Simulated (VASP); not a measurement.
# Al3H2 (Cmcm) in VASP: single point with PBE

Aim: the single point of Al3H2 with PBE.

Everything below comes from runs of VASP 6.6.1. Logs are shortened: lines on timing, memory, paths and dates and some standing lists are left out, and cuts for length are marked.

## 1. The cell of the first run

The structure is orthorhombic, space group Cmcm (No. 63). Conventional cell: a = 14.519 Å, b = 4.370 Å, c = 4.277 Å, α = 90.00°, β = 90.00°, γ = 90.00°. Within 2.4 Å of Al (site symmetry m) lie 1 H at 1.78 Å. Al (site symmetry m2m) has 2 H at 1.74 Å within 2.3 Å. Within 2.3 Å of H (site symmetry m) lie 2 Al at 1.74 to 1.78 Å and 2 H at 2.22 Å.

The cell was generated, and may not be a known phase.

## 2. Single point, PBE

INCAR

```
SYSTEM = Al3H2
ALGO = Normal
EDIFF = 1E-6
ENCUT = 500
GGA = PE
GGA_COMPAT = .FALSE.
ISIF = 2
ISMEAR = 0
LASPH = .TRUE.
LCHARG = .FALSE.
LREAL = .FALSE.
LWAVE = .FALSE.
NBANDS = 22
NELM = 120
PREC = Accurate
SIGMA = 0.2
```

KPOINTS

```
k-points
0
G
  4 4 4
  0 0 0
```

POSCAR

```
Al3H2
1.0
    7.2596032379     -2.1850651968      0.0000000000
    7.2596032379      2.1850651968      0.0000000000
    0.0000000000      0.0000000000      4.2773060200
Al H
6 4
Direct
    0.0052809943      0.6134152681      0.7500000000
    0.9947190057      0.3865847319      0.2500000000
    0.6134152681      0.0052809943      0.2500000000
    0.3865847319      0.9947190057      0.7500000000
    0.8311438741      0.1688561259      0.2500000000
    0.1688561259      0.8311438741      0.7500000000
    0.6595083857      0.5214472851      0.2500000000
    0.3404916143      0.4785527149      0.7500000000
    0.4785527149      0.3404916143      0.2500000000
    0.5214472851      0.6595083857      0.7500000000
```

Potentials or basis: VASP PAW PBE potentials, release 64 (Al, H).

Run with:

```
> cat potpaw_PBE.64/Al/POTCAR potpaw_PBE.64/H/POTCAR > POTCAR
> mpirun -np 1 vasp_std > vasp.out
```

OUTCAR:

```text
SYSTEM = Al3H2
   EDIFF = 1E-6
   ENCUT = 500
   GGA = PE
   ISIF = 2
   ISMEAR = 0
   LASPH = .TRUE.
   LREAL = .FALSE.
   NELM = 120
   PREC = Accurate

 ion  position               nearest neighbor table
   1  0.005  0.613  0.750-   8 1.78   3 2.74   3 2.74   6 2.77   4 2.78   4 2.78   2 2.79   2 2.79

   2  0.995  0.387  0.250-   7 1.78   4 2.74   4 2.74   5 2.77   3 2.78   3 2.78   1 2.79   1 2.79

   3  0.613  0.005  0.250-   9 1.78   1 2.74   1 2.74   5 2.77   2 2.78   2 2.78   4 2.79   4 2.79

   4  0.387  0.995  0.750-  10 1.78   2 2.74   2 2.74   6 2.77   1 2.78   1 2.78   3 2.79   3 2.79

   5  0.831  0.169  0.250-   7 1.74   9 1.74   6 2.60   6 2.60   2 2.77   3 2.77
   6  0.169  0.831  0.750-   8 1.74  10 1.74   5 2.60   5 2.60   1 2.77   4 2.77
   7  0.660  0.521  0.250-   5 1.74   2 1.78
   8  0.340  0.479  0.750-   6 1.74   1 1.78
   9  0.479  0.340  0.250-   5 1.74   3 1.78
  10  0.521  0.660  0.750-   6 1.74   4 1.78

  LATTYP: Found a base centered orthorhombic cell.
 ALAT       =     4.3701303936
 B/A-ratio  =     3.3223737436
 C/A-ratio  =     0.9787593584

  Lattice vectors:

 A1 = (  -7.2596032379,  -2.1850651968,   0.0000000000)
 A2 = (   7.2596032379,  -2.1850651968,   0.0000000000)
 A3 = (   0.0000000000,   0.0000000000,   4.2773060200)

Analysis of symmetry for initial positions (statically):
=====================================================================
 Subroutine PRICEL returns:
 Original cell was already a primitive cell.

 Routine SETGRP: Setting up the symmetry group for a
 base centered orthorhombic supercell.

 Subroutine GETGRP returns: Found  8 space group operations
 (whereof  4 operations were pure point group operations)
 out of a pool of  8 trial point group operations.

The static configuration has the point symmetry C_2h.
 The point group associated with its full space group is D_2h.

Analysis of symmetry for dynamics (positions and initial velocities):
=====================================================================
 Subroutine PRICEL returns:
 Original cell was already a primitive cell.

 Routine SETGRP: Setting up the symmetry group for a
 base centered orthorhombic supercell.

 Subroutine GETGRP returns: Found  8 space group operations
 (whereof  4 operations were pure point group operations)
 out of a pool of  8 trial point group operations.

The dynamic configuration has the point symmetry C_2h.
 The point group associated with its full space group is D_2h.

 Subroutine INISYM returns: Found  8 space group operations
 (whereof  4 operations are pure point group operations),
 and found     1 'primitive' translations

----------------------------------------------------------------------------------------

                                     Primitive cell

  volume of cell :     135.6993

  direct lattice vectors                    reciprocal lattice vectors
     7.259603238 -2.185065197  0.000000000     0.068874287 -0.228826124  0.000000000
     7.259603238  2.185065197  0.000000000     0.068874287  0.228826124  0.000000000
     0.000000000  0.000000000  4.277306020     0.000000000  0.000000000  0.233792017

  length of vectors
     7.581315789  7.581315789  4.277306020     0.238966656  0.238966656  0.233792017

  position of ions in fractional coordinates (direct lattice)
     0.005280994  0.613415268  0.750000000
     0.994719006  0.386584732  0.250000000
     0.613415268  0.005280994  0.250000000
     0.386584732  0.994719006  0.750000000
     0.831143874  0.168856126  0.250000000
     0.168856126  0.831143874  0.750000000
     0.659508386  0.521447285  0.250000000
     0.340491614  0.478552715  0.750000000
     0.478552715  0.340491614  0.250000000
     0.521447285  0.659508386  0.750000000

  ion indices of the primitive-cell ions
   primitive index   ion index
                 1           1
                 2           2
                 3           3
                 4           4
                 5           5
                 6           6
                 7           7
                 8           8
                 9           9
                10          10

----------------------------------------------------------------------------------------

 KPOINTS: k-points

Automatic generation of k-mesh.
 Grid dimensions read from file:
 generate k-points for:    4    4    4

 Generating k-lattice:

  Cartesian coordinates                     Fractional coordinates (reciprocal lattice)
     0.017218572 -0.057206531  0.000000000     0.250000000 -0.000000000  0.000000000
     0.017218572  0.057206531  0.000000000    -0.000000000  0.250000000  0.000000000
     0.000000000  0.000000000  0.058448004     0.000000000  0.000000000  0.250000000

  Length of vectors
     0.059741664  0.059741664  0.058448004

  Shift w.r.t. Gamma in fractional coordinates (k-lattice)
     0.000000000  0.000000000  0.000000000

 Subroutine IBZKPT returns following result:
 ===========================================

 Found     21 irreducible k-points:

 Following reciprocal coordinates:
            Coordinates               Weight
  0.000000  0.000000  0.000000      1.000000
  0.250000  0.000000  0.000000      4.000000
  0.500000  0.000000  0.000000      2.000000
  0.250000  0.250000  0.000000      2.000000
  0.500000  0.250000  0.000000      4.000000
 -0.250000  0.250000  0.000000      2.000000
[... 13 lines left out ...]
 -0.250000  0.250000  0.500000      2.000000
  0.500000  0.500000  0.500000      1.000000
   k-points           NKPTS =     21   k-points in BZ     NKDIM =     21   number of bands    NBANDS=     22
   number of dos      NEDOS =    301   number of ions     NIONS =     10
   total plane-waves  NPLWV = 100352
   dimension x,y,z NGX =    56 NGY =   56 NGZ =   32
   dimension x,y,z NGXF=   112 NGYF=  112 NGZF=   64
   ions per type =               6   4
   NGX,Y,Z   is equivalent  to a cutoff of  12.28, 12.28, 12.44 a.u.
   NGXF,Y,Z  is equivalent  to a cutoff of  24.56, 24.56, 24.87 a.u.
 SYSTEM =  Al3H2
   PREC   = accura    normal or accurate (medium, high low for compatibility)
   ISTART =      0    job   : 0-new  1-cont  2-samecut
   ICHARG =      2    charge: 1-file 2-atom 10-const
   ISPIN  =      1    spin polarized calculation?
   LNONCOLLINEAR =      F non collinear calculations
   LSORBIT =      F    spin-orbit coupling
   LASPH  =      T    aspherical Exc in radial PAW
   ENCUT  =  500.0 eV  36.75 Ry    6.06 a.u.  13.82 13.82  7.80*2*pi/ulx,y,z
   NELM   =    120;   NELMIN=  2; NELMDL= -5     # of ELM steps
   EDIFF  = 0.1E-05   stopping-criterion for ELM
   LREAL  =      F    real-space projection
   EDIFFG = 0.1E-04   stopping-criterion for IOM
   NSW    =      0    number of steps for IOM
   IBRION =     -1    ionic relax: 0-MD 1-quasi-New 2-CG
   NFREE  =      0    steps in history (QN), initial steepest desc. (CG)
   ISIF   =      2    stress and relaxation
   ISYM   =      2    0-nonsym 1-usesym 2-fastsym
   POTIM  = 0.5000    time-step for ionic-motion
   TEBEG  =    0.0;   TEEND  =   0.0 temperature during run
   PSTRESS=    0.0 pullay stress
   NELECT =      22.0000    total number of electrons
   NUPDOWN=      -1.0000    fix difference up-down
   EMIN   =  10.00;   EMAX   =-10.00  energy-range for DOS
   EFERMI =   0.00;   METHOD = LEGACY
   ISMEAR =     0;   SIGMA  =   0.20  broadening in eV -4-tet -1-fermi 0-gaus
   EFERMI_NEDOS =   21; number of points for ismear=-14 and -15
   IALGO  =     38    algorithm
   IMIX   =      4    mixing-type and parameters
     AMIX     =   0.40;   BMIX     =  1.00
     AMIX_MAG =   1.60;   BMIX_MAG =  1.00
  volume/ion in A,a.u.               =      13.57        91.57
  Fermi-wavevector in a.u.,A,eV,Ry     =   0.892668  1.686897 10.841881  0.796856
  Thomas-Fermi vector in A             =   2.014646
   LORBIT       =      0    0 simple, 1 ext, 2 COOP (PROOUT), +10 PAW based schemes
   GGA     = PE    functional components
   LHFCALC =     F    Hartree Fock is set to
   AEXX    =    0.0000 exact exchange contribution
   IVDW    =     0    specifies the selected vdW correction
   LEPSILON=     F    determine dielectric tensor
   LRPA    =     F    only Hartree local field effects (RPA)
 non-spin polarized calculation
 Gauss-broadening in eV      SIGMA  =   0.20
  energy-cutoff  :      500.00
  volume of cell :      135.70
 maximum number of plane-waves:      3464
   NGX = 27   NGY = 27   NGZ = 15

 number of electron      21.9999998 magnetization

 Free energy of the ion-electron system (eV)
  ---------------------------------------------------
  ext. energy  EPLUGINS =         0.00000000
  ---------------------------------------------------
  free energy    TOTEN  =       -33.23390703 eV

  energy without entropy =      -33.18516927  energy(sigma->0) =      -33.20953815

 E-fermi :   5.1738     XC(G=0):  -9.3367

 val. band max:        5.1312251268   @ k =   0.2500   0.0000   0.0000
 cond. band min:       5.2095745433   @ k =   0.5000   0.2500   0.2500
 fundamental gap:      0.0783494165
 Fermi energy:         5.1737651240

 k-point     1 :       0.0000    0.0000    0.0000
  band No.  band energies     occupation
      1      -5.2332      2.00000
      2      -2.7144      2.00000
      3      -2.5135      2.00000
      4      -0.0454      2.00000
      5       1.1104      2.00000
      6       2.1504      2.00000
[... 14 lines left out ...]
     21      10.1321      0.00000
     22      10.6447      0.00000

 k-point     2 :       0.2500    0.0000    0.0000
  band No.  band energies     occupation
      1      -4.7495      2.00000
      2      -2.8155      2.00000
      3      -1.6152      2.00000
      4      -1.1337      2.00000
      5      -0.4528      2.00000
      6       1.8758      2.00000
[... 14 lines left out ...]
     21       9.6076      0.00000
     22      11.1284      0.00000
[... 448 lines left out ...]
     21      13.1818      0.00000
     22      13.1818      0.00000

 k-point    21 :       0.5000    0.5000    0.5000
  band No.  band energies     occupation
      1      -2.7837      2.00000
      2      -2.7837      2.00000
      3      -2.7567      2.00000
      4      -2.7567      2.00000
      5       0.9531      2.00000
      6       0.9531      2.00000
[... 14 lines left out ...]
     21      12.2526      0.00000
     22      12.2526      0.00000

------------------------ aborting loop because EDIFF is reached ----------------------------------------

  FORCE on cell =-STRESS in cart. coord.  units (eV):
  Direction    XX          YY          ZZ          XY          YZ          ZX
  --------------------------------------------------------------------------------------
  -------------------------------------------------------------------------------------
  Total       -0.0084023     -0.3451233      0.0119701      0.0000000      0.0000000      0.0000000
  in kB       -0.0992043     -4.0748094      0.1413293      0.0000000      0.0000000      0.0000000
  external PRESSURE =      -1.3442281 kB  Pullay stress =       0.0000000 kB

 VOLUME and BASIS-vectors are now :
 -----------------------------------------------------------------------------
  energy-cutoff  :      500.00
  volume of cell :      135.70
      direct lattice vectors                 reciprocal lattice vectors
     7.259603238 -2.185065197  0.000000000     0.068874287 -0.228826124  0.000000000
     7.259603238  2.185065197  0.000000000     0.068874287  0.228826124  0.000000000
     0.000000000  0.000000000  4.277306020     0.000000000  0.000000000  0.233792017

 POSITION                                       TOTAL-FORCE (eV/Angst)
 -----------------------------------------------------------------------------------
      4.49149      1.32881      3.20798         0.004799      0.036229      0.000000
     10.02772     -1.32881      1.06933        -0.004799     -0.036229     -0.000000
      4.49149     -1.32881      1.06933         0.004799     -0.036229      0.000000
     10.02772      1.32881      3.20798        -0.004799      0.036229     -0.000000
      7.25960     -1.44714      1.06933         0.000000     -0.049626      0.000000
      7.25960      1.44714      3.20798         0.000000      0.049626     -0.000000
      8.57327     -0.30167      1.06933         0.003459      0.045801      0.000000
      5.94594      0.30167      3.20798        -0.003459     -0.045801     -0.000000
      5.94594     -0.30167      1.06933        -0.003459      0.045801      0.000000
      8.57327      0.30167      3.20798         0.003459     -0.045801     -0.000000
 -----------------------------------------------------------------------------------
    total drift:                                0.000000     -0.000000     -0.000000

  FREE ENERGIE OF THE ION-ELECTRON SYSTEM (eV)
  ---------------------------------------------------
  free  energy   TOTEN  =       -33.2339070264 eV

  energy  without entropy=      -33.1851692652  energy(sigma->0) =      -33.20953815
```

It took 99 s on 1 thread of Intel Xeon 8481C, shared host; peak memory 0.3 GiB.

Results:

```yaml
Free_energy: -33.2339 eV
Pressure: -0.1 GPa
Largest_force: 0.050 eV/Å
Band_gap_on_the_k_mesh: zero (bands 11 and 12 overlap by 1.62 eV)
```

Forces on the atoms (eV/Å):
```
Al   0.005  0.036  0.000
Al  -0.005 -0.036  0.000
Al   0.005 -0.036  0.000
Al  -0.005  0.036  0.000
Al   0.000 -0.050  0.000
Al   0.000  0.050  0.000
H    0.003  0.046  0.000
H   -0.003 -0.046  0.000
H   -0.003  0.046  0.000
H    0.003 -0.046  0.000
```

Stress tensor (GPa, compression positive):
```
-0.01  0.00  0.00
 0.00 -0.41  0.00
 0.00  0.00  0.01
```

Caveat: the k points lie up to 0.38 Å⁻¹ apart, too coarse for converged energies and pressures of a metal.

The gap in the log of VASP goes by the Fermi energy; the results here count the filled bands.